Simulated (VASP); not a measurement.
Runs of VASP 6.6.1 on RbCl. The structure is that of space group Fm-3m (No. 225), or close to it. The cells are those of the table. 

```csv
task,cell,gap on the mesh (eV),pressure (GPa)
relaxation of cell and atoms,"relaxed to 2 GPa from a = 4.630 Å, angles 60.0, 60.0, 90.0°, 2 atoms",5.18,2.0
relaxation of cell and atoms,"relaxed to 7 GPa from a = 4.630 Å, angles 60.0, 60.0, 90.0°, 2 atoms",5.67,7.0
single point,"a = 4.387 Å, angles 60.0, 60.0, 90.0°, 2 atoms",5.41,4.0
relaxation of cell and atoms,"relaxed to -2 GPa from a = 4.630 Å, angles 60.0, 60.0, 90.0°, 2 atoms",4.37,-2.0
single point,"a = 4.282 Å, angles 60.0, 60.0, 90.0°, 2 atoms",(b),7.1
single point,"a = 4.483 Å, angles 60.0, 60.0, 90.0°, 2 atoms",5.19,2.0
relaxation of cell and atoms,"relaxed to 15 GPa from a = 4.630 Å, angles 60.0, 60.0, 90.0°, 2 atoms",(a),15.0
single point,"a = 4.203 Å, angles 60.0, 60.0, 90.0°, 2 atoms",5.54,10.1
single point,"a = 4.945 Å, angles 60.0, 60.0, 90.0°, 2 atoms",4.37,-2.0
relaxation of cell and atoms,"relaxed to 10 GPa from a = 4.630 Å, angles 60.0, 60.0, 90.0°, 2 atoms",5.55,10.0
single point,"a = 4.104 Å, angles 60.0, 60.0, 90.0°, 2 atoms",(c),15.2
relaxation of cell and atoms,"relaxed to 4 GPa from a = 4.630 Å, angles 60.0, 60.0, 90.0°, 2 atoms",(d),4.0
```

Alike in all rows: level PBEsol; potentials or basis VASP PAW PBE potentials, release 64 (Rb_sv, Cl); no spin polarisation; k mesh 6 × 6 × 6; cutoff (eV) 500; smearing gaussian 0.01 eV.

Question: Fill in the values left out.

Answer: (a) 5.29; (b) 5.68; (c) 5.28; (d) 5.40.

Caveats: the PAW data sets were made with another functional, which shifts forces and pressure a little; the cell is relaxed towards a set pressure, so the run minimises the enthalpy, not the energy (at least some runs); the cell stands under pressure (at least some runs).

A k mesh can miss the band edges, and the runs leave out spin-orbit coupling on Rb.

Wall-clock times with 2 atoms in the input: PBEsol single point (6 runs), 6.3 to 11 s each; PBEsol cell relaxation (6 runs), 20 s to 1.7 min each. They ran on one MPI rank of AMD EPYC 9R45 (Zen 5). Launch command: `mpirun -np 1 vasp_std > vasp.out`. Each time covers all that its run computed. The hosts were shared with other jobs.
